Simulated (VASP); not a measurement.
# WCl4F2 (P-4m2) in VASP: single point with PBE

Aim: the single point of WCl4F2 with PBE.

All numbers are computed with VASP 6.6.1; they aren't measurements. Logs are shortened: lines on timing, memory, paths and dates and some standing lists are left out, and cuts for length are marked.

## 1. The cell of the first run

It takes space group P-4m2 (No. 115, tetragonal). Conventional cell: a = 3.800 Å, b = 3.800 Å, c = 9.907 Å, α = 90.00°, β = 90.00°, γ = 90.00°. W (site symmetry -4m2) has 4 F at 2.15 Å and 4 Cl at 2.46 Å within 2.8 Å. Cl (site symmetry -4m2) has 4 Cl at 2.69 Å within 3.5 Å. Within 3.5 Å of Cl (site symmetry -4m2) lie 4 Cl at 2.69 Å. Within 3.2 Å of Cl (site symmetry 2mm) lie 2 W at 2.46 Å and 5 F at 2.56 to 2.74 Å. Within 2.8 Å of F (site symmetry 2mm) lie 2 W at 2.15 Å and 5 Cl at 2.56 to 2.74 Å.

The cell was generated, and may not be a known phase.

## 2. Single point, PBE

File INCAR:

```
SYSTEM = WCl4F2
PREC = Accurate ; ENCUT = 600
EDIFF = 1E-6 ; ISMEAR = 0
SIGMA = 0.15 ; LREAL = .FALSE.
LASPH = .TRUE. ; NELM = 120
ALGO = Normal ; ISIF = 2
LWAVE = .FALSE. ; LCHARG = .TRUE.
GGA = PE ; LELF = .TRUE.
LVHAR = .TRUE. ; NBANDS = 37
GGA_COMPAT = .FALSE.
```

File KPOINTS:

```
Automatic mesh
0
G
  3 3 2
  0 0 0
```

File POSCAR:

```
WCl4F2
1.0
    3.8001477967      0.0000000000      0.0000000000
    0.0000000000      3.8001477967      0.0000000000
    0.0000000000      0.0000000000      9.9070432258
W Cl F
1 4 2
Direct
    0.5000000000      0.5000000000      0.0000000000
    0.5000000000      0.5000000000      0.5000000000
    0.0000000000      0.0000000000      0.5000000000
    0.5000000000      0.0000000000      0.8425052053
    0.0000000000      0.5000000000      0.1574947947
    0.5000000000      0.0000000000      0.1010675555
    0.0000000000      0.5000000000      0.8989324445
```

Potentials or basis: VASP PAW PBE potentials, release 64 (W_sv, Cl, F).

Started as:

```sh
$ cat potpaw_PBE.64/W_sv/POTCAR potpaw_PBE.64/Cl/POTCAR potpaw_PBE.64/F/POTCAR > POTCAR
$ mpirun -np 1 vasp_std > vasp.out
```

OUTCAR:

```text
SYSTEM = WCl4F2
   PREC = Accurate
   ENCUT = 600
   EDIFF = 1E-6
   ISMEAR = 0
   LREAL = .FALSE.
   LASPH = .TRUE.
   NELM = 120
   ISIF = 2
   GGA = PE

 ion  position               nearest neighbor table
   1  0.500  0.500  0.000-   6 2.15   7 2.15   6 2.15   7 2.15   4 2.46   4 2.46   5 2.46   5 2.46

   2  0.500  0.500  0.500-
   3  0.000  0.000  0.500-
   4  0.500  0.000  0.843-   1 2.46   1 2.46
   5  0.000  0.500  0.157-   1 2.46   1 2.46
   6  0.500  0.000  0.101-   1 2.15   1 2.15
   7  0.000  0.500  0.899-   1 2.15   1 2.15

  LATTYP: Found a simple tetragonal cell.
 ALAT       =     3.8001477967
 C/A-ratio  =     2.6070152415

  Lattice vectors:

 A1 = (   3.8001477967,   0.0000000000,   0.0000000000)
 A2 = (   0.0000000000,   3.8001477967,   0.0000000000)
 A3 = (   0.0000000000,   0.0000000000,   9.9070432258)

Analysis of symmetry for initial positions (statically):
=====================================================================
 Subroutine PRICEL returns:
 Original cell was already a primitive cell.

 Routine SETGRP: Setting up the symmetry group for a
 simple tetragonal supercell.

 Subroutine GETGRP returns: Found  8 space group operations
 (whereof  8 operations were pure point group operations)
 out of a pool of 16 trial point group operations.

The static configuration has the point symmetry D_2d.

Analysis of symmetry for dynamics (positions and initial velocities):
=====================================================================
 Subroutine PRICEL returns:
 Original cell was already a primitive cell.

 Routine SETGRP: Setting up the symmetry group for a
 simple tetragonal supercell.

 Subroutine GETGRP returns: Found  8 space group operations
 (whereof  8 operations were pure point group operations)
 out of a pool of 16 trial point group operations.

The dynamic configuration has the point symmetry D_2d.

 Subroutine INISYM returns: Found  8 space group operations
 (whereof  8 operations are pure point group operations),
 and found     1 'primitive' translations

----------------------------------------------------------------------------------------

                                     Primitive cell

  volume of cell :     143.0688

  direct lattice vectors                    reciprocal lattice vectors
     3.800147797  0.000000000  0.000000000     0.263147660  0.000000000  0.000000000
     0.000000000  3.800147797  0.000000000     0.000000000  0.263147660  0.000000000
     0.000000000  0.000000000  9.907043226     0.000000000  0.000000000  0.100938290

  length of vectors
     3.800147797  3.800147797  9.907043226     0.263147660  0.263147660  0.100938290

  position of ions in fractional coordinates (direct lattice)
     0.500000000  0.500000000  0.000000000
     0.500000000  0.500000000  0.500000000
     0.000000000  0.000000000  0.500000000
     0.500000000  0.000000000  0.842505205
     0.000000000  0.500000000  0.157494795
     0.500000000  0.000000000  0.101067556
     0.000000000  0.500000000  0.898932444

  ion indices of the primitive-cell ions
   primitive index   ion index
                 1           1
                 2           2
                 3           3
                 4           4
                 5           5
                 6           6
                 7           7

----------------------------------------------------------------------------------------

 KPOINTS: Automatic mesh

Automatic generation of k-mesh.
 Grid dimensions read from file:
 generate k-points for:    3    3    2

 Generating k-lattice:

  Cartesian coordinates                     Fractional coordinates (reciprocal lattice)
     0.087715887  0.000000000  0.000000000     0.333333333  0.000000000  0.000000000
     0.000000000  0.087715887  0.000000000     0.000000000  0.333333333  0.000000000
     0.000000000  0.000000000  0.050469145     0.000000000  0.000000000  0.500000000

  Length of vectors
     0.087715887  0.087715887  0.050469145

  Shift w.r.t. Gamma in fractional coordinates (k-lattice)
     0.000000000  0.000000000  0.000000000

 Subroutine IBZKPT returns following result:
 ===========================================

 Found      6 irreducible k-points:

 Following reciprocal coordinates:
            Coordinates               Weight
  0.000000  0.000000  0.000000      1.000000
  0.333333  0.000000  0.000000      4.000000
  0.333333  0.333333  0.000000      4.000000
  0.000000  0.000000  0.500000      1.000000
  0.333333  0.000000  0.500000      4.000000
  0.333333  0.333333  0.500000      4.000000
   k-points           NKPTS =      6   k-points in BZ     NKDIM =      6   number of bands    NBANDS=     37
   number of dos      NEDOS =    301   number of ions     NIONS =      7
   total plane-waves  NPLWV =  72000
   dimension x,y,z NGX =    30 NGY =   30 NGZ =   80
   dimension x,y,z NGXF=    60 NGYF=   60 NGZF=  160
   ions per type =               1   4   2
   NGX,Y,Z   is equivalent  to a cutoff of  13.12, 13.12, 13.42 a.u.
   NGXF,Y,Z  is equivalent  to a cutoff of  26.25, 26.25, 26.85 a.u.
 SYSTEM =  WCl4F2
   PREC   = accura    normal or accurate (medium, high low for compatibility)
   ISTART =      0    job   : 0-new  1-cont  2-samecut
   ICHARG =      2    charge: 1-file 2-atom 10-const
   ISPIN  =      1    spin polarized calculation?
   LNONCOLLINEAR =      F non collinear calculations
   LSORBIT =      F    spin-orbit coupling
   LASPH  =      T    aspherical Exc in radial PAW
   ENCUT  =  600.0 eV  44.10 Ry    6.64 a.u.   7.59  7.59 19.79*2*pi/ulx,y,z
   NELM   =    120;   NELMIN=  2; NELMDL= -5     # of ELM steps
   EDIFF  = 0.1E-05   stopping-criterion for ELM
   LREAL  =      F    real-space projection
   EDIFFG = 0.1E-04   stopping-criterion for IOM
   NSW    =      0    number of steps for IOM
   IBRION =     -1    ionic relax: 0-MD 1-quasi-New 2-CG
   NFREE  =      0    steps in history (QN), initial steepest desc. (CG)
   ISIF   =      2    stress and relaxation
   ISYM   =      2    0-nonsym 1-usesym 2-fastsym
   POTIM  = 0.5000    time-step for ionic-motion
   TEBEG  =    0.0;   TEEND  =   0.0 temperature during run
   PSTRESS=    0.0 pullay stress
   NELECT =      56.0000    total number of electrons
   NUPDOWN=      -1.0000    fix difference up-down
   EMIN   =  10.00;   EMAX   =-10.00  energy-range for DOS
   EFERMI =   0.00;   METHOD = LEGACY
   ISMEAR =     0;   SIGMA  =   0.15  broadening in eV -4-tet -1-fermi 0-gaus
   EFERMI_NEDOS =   21; number of points for ismear=-14 and -15
   IALGO  =     38    algorithm
   IMIX   =      4    mixing-type and parameters
     AMIX     =   0.40;   BMIX     =  1.00
     AMIX_MAG =   1.60;   BMIX_MAG =  1.00
  volume/ion in A,a.u.               =      20.44       137.93
  Fermi-wavevector in a.u.,A,eV,Ry     =   1.197538  2.263018 19.512065  1.434096
  Thomas-Fermi vector in A             =   2.333450
   LORBIT       =      0    0 simple, 1 ext, 2 COOP (PROOUT), +10 PAW based schemes
   GGA     = PE    functional components
   LHFCALC =     F    Hartree Fock is set to
   AEXX    =    0.0000 exact exchange contribution
   IVDW    =     0    specifies the selected vdW correction
   LEPSILON=     F    determine dielectric tensor
   LRPA    =     F    only Hartree local field effects (RPA)
 non-spin polarized calculation
 Gauss-broadening in eV      SIGMA  =   0.15
  energy-cutoff  :      600.00
  volume of cell :      143.07
 maximum number of plane-waves:      4792
 NGX is ok and might be reduce to    30

 number of electron      56.0000019 magnetization

 Free energy of the ion-electron system (eV)
  ---------------------------------------------------
  ext. energy  EPLUGINS =         0.00000000
  ---------------------------------------------------
  free energy    TOTEN  =       -29.27167565 eV

  energy without entropy =      -29.15290396  energy(sigma->0) =      -29.21228981

 E-fermi :   2.2383     XC(G=0):  -8.8962

 val. band max:        2.0695278940   @ k =   0.3333   0.0000   0.5000
 cond. band min:       2.2537451813   @ k =   0.3333   0.3333   0.0000
 fundamental gap:      0.1842172873
 Fermi energy:         2.2382612760

 k-point     1 :       0.0000    0.0000    0.0000
  band No.  band energies     occupation
      1     -73.7561      2.00000
      2     -37.9899      2.00000
      3     -37.9899      2.00000
      4     -37.5718      2.00000
      5     -22.2940      2.00000
      6     -22.0833      2.00000
[... 29 lines left out ...]
     36       9.5768      0.00000
     37      10.0775      0.00000

 k-point     2 :       0.3333    0.0000    0.0000
  band No.  band energies     occupation
      1     -73.7556      2.00000
      2     -38.0351      2.00000
      3     -37.9883      2.00000
      4     -37.5641      2.00000
      5     -22.1876      2.00000
      6     -22.0332      2.00000
[... 29 lines left out ...]
     36       9.9682      0.00000
     37      11.1818      0.00000

 k-point     3 :       0.3333    0.3333    0.0000
  band No.  band energies     occupation
      1     -73.7551      2.00000
      2     -38.0334      2.00000
      3     -38.0333      2.00000
      4     -37.5565      2.00000
      5     -22.0607      2.00000
      6     -22.0134      2.00000
[... 29 lines left out ...]
     36      10.4345      0.00000
     37      10.9138      0.00000

 k-point     4 :       0.0000    0.0000    0.5000
  band No.  band energies     occupation
      1     -73.7561      2.00000
      2     -37.9899      2.00000
      3     -37.9899      2.00000
      4     -37.5718      2.00000
      5     -22.2941      2.00000
      6     -22.0833      2.00000
[... 29 lines left out ...]
     36       9.3474      0.00000
     37       9.9845      0.00000

 k-point     5 :       0.3333    0.0000    0.5000
  band No.  band energies     occupation
      1     -73.7556      2.00000
      2     -38.0351      2.00000
      3     -37.9883      2.00000
      4     -37.5641      2.00000
      5     -22.1876      2.00000
      6     -22.0332      2.00000
[... 29 lines left out ...]
     36      10.7348      0.00000
     37      10.9304      0.00000

 k-point     6 :       0.3333    0.3333    0.5000
  band No.  band energies     occupation
      1     -73.7551      2.00000
      2     -38.0334      2.00000
      3     -38.0333      2.00000
      4     -37.5565      2.00000
      5     -22.0607      2.00000
      6     -22.0134      2.00000
[... 29 lines left out ...]
     36      10.2794      0.00000
     37      10.6907      0.00000

------------------------ aborting loop because EDIFF is reached ----------------------------------------

  FORCE on cell =-STRESS in cart. coord.  units (eV):
  Direction    XX          YY          ZZ          XY          YZ          ZX
  --------------------------------------------------------------------------------------
  -------------------------------------------------------------------------------------
  Total       -0.0379003     -0.0379003      0.3013523      0.0000000      0.0000000     -0.0000000
  in kB       -0.4244324     -0.4244324      3.3747383      0.0000000      0.0000000     -0.0000000
  external PRESSURE =       0.8419578 kB  Pullay stress =       0.0000000 kB

 VOLUME and BASIS-vectors are now :
 -----------------------------------------------------------------------------
  energy-cutoff  :      600.00
  volume of cell :      143.07
      direct lattice vectors                 reciprocal lattice vectors
     3.800147797  0.000000000  0.000000000     0.263147660  0.000000000  0.000000000
     0.000000000  3.800147797  0.000000000     0.000000000  0.263147660  0.000000000
     0.000000000  0.000000000  9.907043226     0.000000000  0.000000000  0.100938290

 POSITION                                       TOTAL-FORCE (eV/Angst)
 -----------------------------------------------------------------------------------
      1.90007      1.90007      0.00000         0.000000     -0.000000      0.000000
      1.90007      1.90007      4.95352         0.000000     -0.000000      0.000000
      0.00000      0.00000      4.95352         0.000000      0.000000      0.000000
      1.90007      0.00000      8.34674         0.000000      0.000000      0.006462
      0.00000      1.90007      1.56031         0.000000      0.000000     -0.006462
      1.90007      0.00000      1.00128        -0.000000      0.000000      0.076626
      0.00000      1.90007      8.90576         0.000000      0.000000     -0.076626
 -----------------------------------------------------------------------------------
    total drift:                                0.000000      0.000000      0.000000

  FREE ENERGIE OF THE ION-ELECTRON SYSTEM (eV)
  ---------------------------------------------------
  free  energy   TOTEN  =       -29.2716756549 eV

  energy  without entropy=      -29.1529039641  energy(sigma->0) =      -29.21228981
```

Run time: 76 s. Hardware: 1 thread of Intel Xeon (Emerald Rapids), shared host; peak memory 0.26 GiB.

What came out:

| Property | Result |
| --- | --- |
| Free energy | -29.2717 eV |
| Pressure | 0.1 GPa |
| Largest force | 0.077 eV/Å |
| Band gap on the k mesh | zero (bands 28 and 29 overlap by 0.20 eV) |

Forces on the atoms (eV/Å):
```
W    0.000  0.000  0.000
Cl   0.000  0.000  0.000
Cl   0.000  0.000  0.000
Cl   0.000  0.000  0.006
Cl   0.000  0.000 -0.006
F    0.000  0.000  0.077
F    0.000  0.000 -0.077
```

Caveat: the k points lie up to 0.55 Å⁻¹ apart; spin-orbit coupling is left out, which moves the levels of the heavy elements; this functional lacks dispersion, which binds layers or chains, so the pressure and a relaxed spacing across them are unreliable.

The gap in the log of VASP goes by the Fermi energy; the results here count the filled bands.